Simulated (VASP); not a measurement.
Write the native input for VASP 6.6.1 that does the following.

```yaml
Task: relaxation of the atoms
Functional: PBE
Potentials_or_basis: VASP PAW PBE potentials, release 64 (Se, Pt)
Cutoff: 520 eV
k_mesh: 12 × 12 × 1
Occupations: gaussian, width 0.01 eV
Spin: no spin polarisation
Dipole_correction: yes
Further_INCAR_settings: ALGO = Normal; EDIFF = 1e-06; IBRION = 2; EDIFFG = -0.003; NSW = 100
```

The structure of PtSe2 lies in POSCAR:

```
PtSe2
1.0
    3.7300000000      0.0000000000      0.0000000000
   -1.8650000000      3.2302747561      0.0000000000
    0.0000000000      0.0000000000     20.6200000000
Se Pt
2 1
Direct
    0.6666666667      0.3333333333      0.4364694471
    0.6666666667      0.3333333333      0.5635305529
    0.3333333333      0.6666666667      0.5000000000
```

These files were run (other wordings do the same):

INCAR

```
SYSTEM = PtSe2
PREC     = Accurate       ! precision mode
ENCUT    = 520            ! plane-wave cutoff, eV
EDIFF    = 1E-6           ! SCF threshold, eV
ISMEAR   = 0              ! smearing method
SIGMA    = 0.01           ! smearing width, eV
LREAL    = .FALSE.        ! projectors in reciprocal space
LASPH    = .TRUE.         ! aspherical terms in the spheres
NELM     = 100            ! most SCF steps
ALGO     = Normal         ! electronic algorithm
ISIF     = 2              ! what is computed and relaxed
LWAVE    = .FALSE.        ! write WAVECAR
LCHARG   = .FALSE.        ! write CHGCAR
LDIPOL   = .TRUE.       
IDIPOL   = 3            
DIPOL    = 0.5 0.5 0.500
GGA      = PE             ! functional
IBRION   = 2              ! ionic algorithm
NSW      = 100            ! ionic steps
EDIFFG   = -0.003         ! ionic threshold
```

KPOINTS

```
regular mesh
0
G
  12 12 1
  0 0 0
```

Potentials or basis: VASP PAW PBE potentials, release 64 (Se, Pt).

Run with:

```console
$ cat potpaw_PBE.64/Se/POTCAR potpaw_PBE.64/Pt/POTCAR > POTCAR
$ mpirun -np 1 vasp_std > vasp.out
```

Results of the run:

```yaml
Energy_gained_by_relaxing: 45.1 meV/atom
Ionic_steps: 6
Band_gap_on_the_k_mesh: zero (bands 11 and 12 overlap by 0.59 eV)
```

Caveat: spin-orbit coupling is left out, which moves the levels of the heavy elements.

Run time: 2.4 min on 1 thread of Intel(R) Xeon(R) 6975P-C (Granite Rapids), on a shared host, peak memory 0.39 GiB.
